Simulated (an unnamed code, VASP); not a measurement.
## InTe2 in VASP and in the unnamed code

File INCAR:

```
ALGO     = Normal         # electronic algorithm
EDIFF    = 1E-7           # SCF threshold, eV
EDIFFG   = -0.01          # ionic threshold
ENCUT    = 600            # plane-wave cutoff, eV
GGA      = PE             # functional
IBRION   = 2              # ionic algorithm
ISIF     = 3              # what is computed and relaxed
ISMEAR   = 0              # smearing method
LASPH    = True           # aspherical terms in the spheres
LCHARG   = False          # write CHGCAR
LREAL    = False          # projectors in reciprocal space
LWAVE    = False          # write WAVECAR
NELM     = 100            # most SCF steps
NSW      = 100            # ionic steps
PREC     = Accurate       # precision mode
SIGMA    = 0.1            # smearing width, eV
```

Contents of KPOINTS:

```
k-points
0
Gamma
  8 8 8
```

Contents of POSCAR:

```
InTe2
1.0
   -3.0399197633      3.0399197633      4.9407559194
    3.0399197633     -3.0399197633      4.9407559194
    3.0399197633      3.0399197633     -4.9407559194
In Te
2 4
Direct
    0.0000000000      0.0000000000      0.0000000000
    0.7500000000      0.2500000000      0.5000000000
    0.3253734883      0.3253734883      0.0000000000
    0.0753734883      0.5753734883      0.5000000000
    0.4246265117      0.9246265117      0.5000000000
    0.6746265117      0.6746265117      0.0000000000
```

Input for the unnamed code:

```yaml
crystal:
  lattice:
    - [-3.0399197633, 3.0399197633, 4.9407559194]
    - [3.0399197633, -3.0399197633, 4.9407559194]
    - [3.0399197633, 3.0399197633, -4.9407559194]
  atoms:
    - { symbol: In, position: [0.0, 0.0, 0.0] }
    - { symbol: In, position: [0.75, 0.25, 0.5] }
    - { symbol: Te, position: [0.3253734883, 0.3253734883, 0.0] }
    - { symbol: Te, position: [0.0753734883, 0.5753734883, 0.5] }
    - { symbol: Te, position: [0.4246265117, 0.9246265117, 0.5] }
    - { symbol: Te, position: [0.6746265117, 0.6746265117, 0.0] }
basis:
  ecutwfc: 420
kpoints:
  mp_grid: { grid: [8, 8, 8] }
hamiltonian:
  xc: pbe
scf:
  occupations: { method: gaussian, width: 0.1 }
output:
  forces: true
  stress: true
  eigenvalues: true
relax:
  adjacent_minimum: "off"
  f_tol: 0.01
  max_steps: 80
  cell: { stress_tol: 0.05 }
```

Alike in both runs: task relaxation of cell and atoms; functional PBE; k mesh 8 × 8 × 8; occupations gaussian, width 0.1 eV; no spin polarisation.

|  | VASP | unnamed code |
| --- | --- | --- |
| version | VASP 6.6.1 | unnamed code |
| potentials or method | VASP PAW PBE potentials, release 64 (In_d, Te) | scalar-relativistic, plane waves, PAW |
| plane-wave cutoff (eV) | 600 | 420 |
| valence electrons in the cell | 50 | 90 |

|  | VASP | unnamed code | unnamed code less VASP |
| --- | --- | --- | --- |
| gap on the k mesh at the Fermi level, each at its own relaxed structure (eV) | none | none | - |
| relaxed volume (Å³/atom) | 30.66 | 30.70 | +0.040 |
| relaxed length of the cell vector where the two differ most in proportion (Å) | 6.557 | 6.562 | +0.0055 |

A gap of «none» marks a metal or a gap that the smearing closes. VASP's potentials hold 50 valence electrons a cell and the unnamed code's 90, so a difference there can come from the potentials and not from the codes.

Neither program's run includes spin-orbit coupling.
